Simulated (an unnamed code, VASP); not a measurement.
**One calculation of Hg, two programs**

Contents of POSCAR:

```
Hg
1.0
    3.2141681307      0.0000000000      0.0000000000
    0.0000000000      3.2141681307      0.0000000000
    0.0000000000      0.0000000000      3.2141681307
Hg
1
Direct
    0.0000000000      0.0000000000      0.0000000000
```

Contents of INCAR.step1:

```
SYSTEM = Hg
PREC     = Accurate       ! precision mode
ENCUT    = 600            ! plane-wave cutoff, eV
ISMEAR   = 0              ! smearing method
SIGMA    = 0.1            ! smearing width, eV
LREAL    = .FALSE.        ! projectors in reciprocal space
LASPH    = .TRUE.         ! aspherical terms in the spheres
NELM     = 100            ! most SCF steps
GGA      = PE             ! functional
ALGO     = Normal         ! electronic algorithm
EDIFF    = 1E-4           ! SCF threshold, eV
LWAVE    = .TRUE.         ! write WAVECAR
LCHARG   = .FALSE.        ! write CHGCAR
```

INCAR.step2

```
SYSTEM = Hg
PREC     = Accurate       ! precision mode
ENCUT    = 600            ! plane-wave cutoff, eV
EDIFF    = 1E-6           ! SCF threshold, eV
ISMEAR   = 0              ! smearing method
SIGMA    = 0.1            ! smearing width, eV
LREAL    = .FALSE.        ! projectors in reciprocal space
LASPH    = .TRUE.         ! aspherical terms in the spheres
NELM     = 100            ! most SCF steps
ALGO     = Normal         ! electronic algorithm
ISIF     = 3              ! what is computed and relaxed
LWAVE    = .FALSE.        ! write WAVECAR
LCHARG   = .FALSE.        ! write CHGCAR
METAGGA  = R2SCAN         ! meta-GGA
LMIXTAU  = .TRUE.       
IBRION   = 2              ! ionic algorithm
NSW      = 100            ! ionic steps
EDIFFG   = -0.01          ! ionic threshold
ISTART   = 1
```

Contents of KPOINTS:

```
regular mesh
0
G
  18 18 18
  0 0 0
```

Input for the unnamed code:

```yaml
crystal:
  lattice:
    - [3.2141681307, 0.0, 0.0]
    - [0.0, 3.2141681307, 0.0]
    - [0.0, 0.0, 3.2141681307]
  atoms:
    - { symbol: Hg, position: [0.0, 0.0, 0.0] }
basis:
  ecutwfc: 500
kpoints:
  mp_grid: { grid: [18, 18, 18] }
hamiltonian:
  xc: r2scan
scf:
  occupations: { method: gaussian, width: 0.1 }
output:
  forces: true
  stress: true
  eigenvalues: true
relax:
  adjacent_minimum: "off"
  f_tol: 0.01
  max_steps: 80
  cell: { stress_tol: 0.05 }
```

Alike in both runs: task relaxation of cell and atoms; functional r2SCAN; k mesh 18 × 18 × 18; occupations gaussian, width 0.1 eV; no spin polarisation.

|  | VASP | unnamed code |
| --- | --- | --- |
| version | VASP 6.6.1 | unnamed code |
| potentials or method | VASP PAW PBE potentials, release 64 (Hg), cutoff 600 eV | scalar-relativistic, plane waves, PAW |
| valence electrons in the cell | 12 | 20 |

|  | VASP | unnamed code | unnamed code less VASP |
| --- | --- | --- | --- |
| gap on the k mesh at the Fermi level, each at its own relaxed structure (eV) | none | none | - |
| relaxed volume (Å³/atom) | 27.73 | 27.36 | -0.377 |
| relaxed length of the cell vector where the two differ most in proportion (Å) | 3.027 | 3.013 | -0.0138 |

VASP's potentials were made for PBE, not for r2SCAN. A gap of «none» marks a metal or a gap that the smearing closes. VASP's potentials hold 12 valence electrons a cell and the unnamed code's 20, so a difference there can come from the potentials and not from the codes.

Spin-orbit coupling is off throughout. Noted on VASP's run: the volume moved by over 15 %.
